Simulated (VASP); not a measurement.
# Sc2SiF2 (I4/mmm) in VASP: notebook

Runs on Sc2SiF2. Level: PBE. Tasks: single point, relaxation of cell and atoms.

Program: VASP 6.6.1. These are calculated values, not measurements. Logs are shortened: lines on timing, memory, paths and dates and some standing lists are left out, and cuts for length are marked.

## Step 1: The cell of the first run

Symmetry: I4/mmm, No. 139, tetragonal system. Conventional cell: a = 3.808 Å, b = 3.808 Å, c = 9.918 Å, α = 90.00°, β = 90.00°, γ = 90.00°. Within 3.0 Å of Sc (site symmetry 4mm) lie 4 F at 2.27 Å and 1 Sc at 2.48 Å and 4 Si at 2.96 Å. Within 3.9 Å of Si (site symmetry 4/mmm) lie 10 Sc at 2.96 to 3.72 Å and 8 F at 3.13 Å and 4 Si at 3.81 Å. Within 3.0 Å of F (site symmetry -4m2) lie 4 Sc at 2.27 Å and 4 F at 2.69 Å.

The cell was generated, and may not be a known phase.

## Step 2: Single point, PBE

Contents of INCAR:

```
ALGO = Normal ; EDIFF = 1E-6
ENCUT = 600 ; GGA = PE
GGA_COMPAT = F ; ISIF = 2
ISMEAR = 0 ; LASPH = T
LCHARG = F ; LREAL = F
LWAVE = F ; NBANDS = 28
NELM = 120 ; PREC = Accurate
SIGMA = 0.1
```

Contents of KPOINTS:

```
k-points
0
Gamma
  6 6 6
```

Contents of POSCAR:

```
Sc2SiF2
1.0
   -1.9039104200      1.9039104200      4.9590549600
    1.9039104200     -1.9039104200      4.9590549600
    1.9039104200      1.9039104200     -4.9590549600
Sc Si F
2 1 2
Direct
    0.3750000000      0.3750000000      0.0000000000
    0.6250000000      0.6250000000      0.0000000000
    0.0000000000      0.0000000000      0.0000000000
    0.7500000000      0.2500000000      0.5000000000
    0.2500000000      0.7500000000      0.5000000000
```

Potentials or basis: VASP PAW PBE potentials, release 64 (Sc_sv, Si, F).

Command:

```
cat potpaw_PBE.64/Sc_sv/POTCAR potpaw_PBE.64/Si/POTCAR potpaw_PBE.64/F/POTCAR > POTCAR
mpirun -np 1 vasp_std > vasp.out
```

OUTCAR:

```text
EDIFF = 1E-6
   ENCUT = 600
   GGA = PE
   ISIF = 2
   ISMEAR = 0
   LASPH = T
   LREAL = F
   NELM = 120
   PREC = Accurate

 ion  position               nearest neighbor table
   1  0.375  0.375  0.000-   4 2.27   5 2.27   5 2.27   4 2.27   2 2.48   3 2.96   3 2.96   3 2.96
                             3 2.96
   2  0.625  0.625  0.000-   5 2.27   4 2.27   4 2.27   5 2.27   1 2.48   3 2.96   3 2.96   3 2.96
                             3 2.96
   3  0.000  0.000  0.000-   2 2.96   2 2.96   2 2.96   1 2.96   2 2.96   1 2.96   1 2.96   1 2.96

   4  0.750  0.250  0.500-   1 2.27   2 2.27   1 2.27   2 2.27
   5  0.250  0.750  0.500-   1 2.27   2 2.27   1 2.27   2 2.27

  LATTYP: Found a body centered tetragonal cell.
 ALAT       =     3.8078208400
 C/A-ratio  =     2.6046682175

  Lattice vectors:

 A1 = (  -1.9039104200,   1.9039104200,   4.9590549600)
 A2 = (   1.9039104200,  -1.9039104200,   4.9590549600)
 A3 = (   1.9039104200,   1.9039104200,  -4.9590549600)

Analysis of symmetry for initial positions (statically):
=====================================================================
 Subroutine PRICEL returns:
 Original cell was already a primitive cell.

 Routine SETGRP: Setting up the symmetry group for a
 body centered tetragonal supercell.

 Subroutine GETGRP returns: Found 16 space group operations
 (whereof 16 operations were pure point group operations)
 out of a pool of 16 trial point group operations.

The static configuration has the point symmetry D_4h.

Analysis of symmetry for dynamics (positions and initial velocities):
=====================================================================
 Subroutine PRICEL returns:
 Original cell was already a primitive cell.

 Routine SETGRP: Setting up the symmetry group for a
 body centered tetragonal supercell.

 Subroutine GETGRP returns: Found 16 space group operations
 (whereof 16 operations were pure point group operations)
 out of a pool of 16 trial point group operations.

The dynamic configuration has the point symmetry D_4h.

 Subroutine INISYM returns: Found 16 space group operations
 (whereof 16 operations are pure point group operations),
 and found     1 'primitive' translations

----------------------------------------------------------------------------------------

                                     Primitive cell

  volume of cell :      71.9038

  direct lattice vectors                    reciprocal lattice vectors
    -1.903910420  1.903910420  4.959054960     0.000000000  0.262617398  0.100825662
     1.903910420 -1.903910420  4.959054960     0.262617398  0.000000000  0.100825662
     1.903910420  1.903910420 -4.959054960     0.262617398  0.262617398  0.000000000

  length of vectors
     5.642869471  5.642869471  5.642869471     0.281307148  0.281307148  0.371397086

  position of ions in fractional coordinates (direct lattice)
     0.375000000  0.375000000  0.000000000
     0.625000000  0.625000000  0.000000000
     0.000000000  0.000000000  0.000000000
     0.750000000  0.250000000  0.500000000
     0.250000000  0.750000000  0.500000000

  ion indices of the primitive-cell ions
   primitive index   ion index
                 1           1
                 2           2
                 3           3
                 4           4
                 5           5

----------------------------------------------------------------------------------------

 KPOINTS: k-points

Automatic generation of k-mesh.
 Grid dimensions read from file:
 generate k-points for:    6    6    6

 Generating k-lattice:

  Cartesian coordinates                     Fractional coordinates (reciprocal lattice)
     0.000000000  0.043769566  0.016804277     0.166666667 -0.000000000  0.000000000
     0.043769566  0.000000000  0.016804277    -0.000000000  0.166666667  0.000000000
     0.043769566  0.043769566  0.000000000     0.000000000  0.000000000  0.166666667

  Length of vectors
     0.046884525  0.046884525  0.061899514

  Shift w.r.t. Gamma in fractional coordinates (k-lattice)
     0.000000000  0.000000000  0.000000000

 Subroutine IBZKPT returns following result:
 ===========================================

 Found     30 irreducible k-points:

 Following reciprocal coordinates:
            Coordinates               Weight
  0.000000  0.000000  0.000000      1.000000
  0.166667  0.000000 -0.000000      8.000000
  0.333333  0.000000 -0.000000      8.000000
  0.500000 -0.000000  0.000000      4.000000
  0.166667  0.166667 -0.000000      8.000000
  0.333333  0.166667  0.000000     16.000000
[... 16 lines left out ...]
 -0.333333 -0.333333  0.166667      8.000000
 -0.166667 -0.333333  0.166667      8.000000
 [... further k-points ...]
   k-points           NKPTS =     30   k-points in BZ     NKDIM =     30   number of bands    NBANDS=     28
   number of dos      NEDOS =    301   number of ions     NIONS =      5
   total plane-waves  NPLWV = 110592
   dimension x,y,z NGX =    48 NGY =   48 NGZ =   48
   dimension x,y,z NGXF=    96 NGYF=   96 NGZF=   96
   ions per type =               2   1   2
   NGX,Y,Z   is equivalent  to a cutoff of  14.14, 14.14, 14.14 a.u.
   NGXF,Y,Z  is equivalent  to a cutoff of  28.28, 28.28, 28.28 a.u.
 SYSTEM =  unknown system
   PREC   = accura    normal or accurate (medium, high low for compatibility)
   ISTART =      0    job   : 0-new  1-cont  2-samecut
   ICHARG =      2    charge: 1-file 2-atom 10-const
   ISPIN  =      1    spin polarized calculation?
   LNONCOLLINEAR =      F non collinear calculations
   LSORBIT =      F    spin-orbit coupling
   LASPH  =      T    aspherical Exc in radial PAW
   ENCUT  =  600.0 eV  44.10 Ry    6.64 a.u.  11.27 11.27 11.27*2*pi/ulx,y,z
   NELM   =    120;   NELMIN=  2; NELMDL= -5     # of ELM steps
   EDIFF  = 0.1E-05   stopping-criterion for ELM
   LREAL  =      F    real-space projection
[... 7 lines left out ...]
   TEBEG  =    0.0;   TEEND  =   0.0 temperature during run
   PSTRESS=    0.0 pullay stress
   NELECT =      40.0000    total number of electrons
   NUPDOWN=      -1.0000    fix difference up-down
   EMIN   =  10.00;   EMAX   =-10.00  energy-range for DOS
   EFERMI =   0.00;   METHOD = LEGACY
   ISMEAR =     0;   SIGMA  =   0.10  broadening in eV -4-tet -1-fermi 0-gaus
   EFERMI_NEDOS =   21; number of points for ismear=-14 and -15
   IALGO  =     38    algorithm
   IMIX   =      4    mixing-type and parameters
     AMIX     =   0.40;   BMIX     =  1.00
     AMIX_MAG =   1.60;   BMIX_MAG =  1.00
  volume/ion in A,a.u.               =      14.38        97.05
  Fermi-wavevector in a.u.,A,eV,Ry     =   1.346411  2.544347 24.664933  1.812821
  Thomas-Fermi vector in A             =   2.474245
   LORBIT       =      0    0 simple, 1 ext, 2 COOP (PROOUT), +10 PAW based schemes
   GGA     = PE    functional components
   LHFCALC =     F    Hartree Fock is set to
   AEXX    =    0.0000 exact exchange contribution
   IVDW    =     0    specifies the selected vdW correction
   LEPSILON=     F    determine dielectric tensor
   LRPA    =     F    only Hartree local field effects (RPA)
 non-spin polarized calculation
 Gauss-broadening in eV      SIGMA  =   0.10
  energy-cutoff  :      600.00
  volume of cell :       71.90
 maximum number of plane-waves:      2413
 NGX is ok and might be reduce to    48

 number of electron      40.0000000 magnetization

 Free energy of the ion-electron system (eV)
  ---------------------------------------------------
  ext. energy  EPLUGINS =         0.00000000
  ---------------------------------------------------
  free energy    TOTEN  =       -30.93155536 eV

  energy without entropy =      -30.91836907  energy(sigma->0) =      -30.92496222

 E-fermi :   5.7230     XC(G=0): -10.7495

 val. band max:        5.7184817319   @ k =  -0.3333   0.5000   0.3333
 cond. band min:       5.7232075274   @ k =  -0.1667   0.1667   0.1667
 fundamental gap:      0.0047257955
 Fermi energy:         5.7229623640

 k-point     1 :       0.0000    0.0000    0.0000
  band No.  band energies     occupation
      1     -44.5323      2.00000
      2     -44.3217      2.00000
      3     -23.9259      2.00000
      4     -23.0363      2.00000
      5     -23.0363      2.00000
      6     -22.9332      2.00000
[... 20 lines left out ...]
     27       9.2090      0.00000
     28       9.5100      0.00000

 k-point     2 :       0.1667    0.0000   -0.0000
  band No.  band energies     occupation
      1     -44.5297      2.00000
      2     -44.3225      2.00000
      3     -23.8954      2.00000
      4     -23.0820      2.00000
      5     -23.0403      2.00000
      6     -22.9699      2.00000
[... 20 lines left out ...]
     27       9.4104      0.00000
     28       9.5122      0.00000

 k-point     3 :       0.3333    0.0000   -0.0000
  band No.  band energies     occupation
      1     -44.5245      2.00000
      2     -44.3242      2.00000
      3     -23.8246      2.00000
      4     -23.1889      2.00000
      5     -23.0469      2.00000
      6     -23.0370      2.00000
[... 20 lines left out ...]
     27       8.9828      0.00000
     28       9.2875      0.00000

 k-point     4 :       0.5000   -0.0000    0.0000
  band No.  band energies     occupation
      1     -44.5218      2.00000
      2     -44.3251      2.00000
      3     -23.7810      2.00000
      4     -23.2520      2.00000
      5     -23.0681      2.00000
      6     -23.0497      2.00000
[... 578 lines left out ...]
     27       8.6382      0.00000
     28       9.0529      0.00000

 k-point    23 :      -0.3333   -0.3333    0.1667
  band No.  band energies     occupation
      1     -44.5214      2.00000
      2     -44.3294      2.00000
      3     -23.7612      2.00000
      4     -23.1292      2.00000
      5     -23.1132      2.00000
      6     -22.9913      2.00000
[... 20 lines left out ...]
     27       8.9978      0.00000
     28       9.2940      0.00000

 k-point    24 :      -0.1667   -0.3333    0.1667
  band No.  band energies     occupation
      1     -44.5249      2.00000
      2     -44.3276      2.00000
      3     -23.8189      2.00000
      4     -23.1084      2.00000
      5     -23.0557      2.00000
      6     -22.9607      2.00000
[... 20 lines left out ...]
     27       9.2431      0.00000
     28       9.3485      0.00000

 [... further k-points ...]

------------------------ aborting loop because EDIFF is reached ----------------------------------------

  FORCE on cell =-STRESS in cart. coord.  units (eV):
  Direction    XX          YY          ZZ          XY          YZ          ZX
  --------------------------------------------------------------------------------------
  -------------------------------------------------------------------------------------
  Total       -3.4541385     -3.4541385     10.9971936      0.0000000      0.0000000     -0.0000000
  in kB      -76.9659084    -76.9659084    245.0419948      0.0000000      0.0000000     -0.0000000
  external PRESSURE =      30.3700594 kB  Pullay stress =       0.0000000 kB

 VOLUME and BASIS-vectors are now :
 -----------------------------------------------------------------------------
  energy-cutoff  :      600.00
  volume of cell :       71.90
      direct lattice vectors                 reciprocal lattice vectors
    -1.903910420  1.903910420  4.959054960     0.000000000  0.262617398  0.100825662
     1.903910420 -1.903910420  4.959054960     0.262617398  0.000000000  0.100825662
     1.903910420  1.903910420 -4.959054960     0.262617398  0.262617398  0.000000000

 POSITION                                       TOTAL-FORCE (eV/Angst)
 -----------------------------------------------------------------------------------
      0.00000      0.00000      3.71929        -0.000000     -0.000000     -3.101712
      0.00000      0.00000      6.19882         0.000000      0.000000      3.101712
      0.00000      0.00000      0.00000         0.000000      0.000000      0.000000
     -0.00000      1.90391      2.47953         0.000000      0.000000      0.000000
      1.90391     -0.00000      2.47953         0.000000      0.000000      0.000000
 -----------------------------------------------------------------------------------
    total drift:                                0.000000     -0.000000      0.000000

  FREE ENERGIE OF THE ION-ELECTRON SYSTEM (eV)
  ---------------------------------------------------
  free  energy   TOTEN  =       -30.9315553638 eV

  energy  without entropy=      -30.9183690724  energy(sigma->0) =      -30.92496222
```

Run time: 3.8 min. Hardware: 1 thread of Oxide Virtual Turin-like, shared host; peak memory 0.32 GiB.

Results:

* Free energy: -30.9316 eV
* Pressure: 3.0 GPa
* Largest force: 3.102 eV/Å
* Band gap on the k mesh: zero (bands 20 and 21 overlap by 0.30 eV)

Forces in eV/Å, atoms in the order of the input:
```
Sc   0.000  0.000 -3.102
Sc   0.000  0.000  3.102
Si   0.000  0.000  0.000
F    0.000  0.000  0.000
F    0.000  0.000  0.000
```

Stress tensor (GPa, compression positive):
```
-7.70  0.00  0.00
 0.00 -7.70  0.00
 0.00  0.00 24.50
```

Levels at points of the mesh, in eV from the Fermi level:
| k point | band 18 | band 19 | band 20 | band 21 | band 22 | band 23 |
| --- | --- | --- | --- | --- | --- | --- |
| (0.00, 0.00, 0.00) | -0.34 | -0.34 | -0.21 | 0.09 | 1.20 | 1.46 |
| (0.50, 0.00, 0.00) | -2.77 | -0.36 | -0.01 | 0.59 | 0.78 | 1.08 |
| (0.50, 0.50, 0.00) | -2.96 | -2.81 | -0.53 | 0.13 | 2.54 | 2.79 |
| (0.50, 0.50, 0.50) | -1.54 | -0.42 | -0.42 | -0.22 | 0.30 | 1.61 |

Caveat: the stress differs along the axes, from -8 to 25 GPa; semilocal functionals underestimate gaps, and a narrow one can read as zero; forces of over 1 eV/Å act on the atoms, so gaps and moduli don't describe the material at rest.

[end of part 1 of 3]
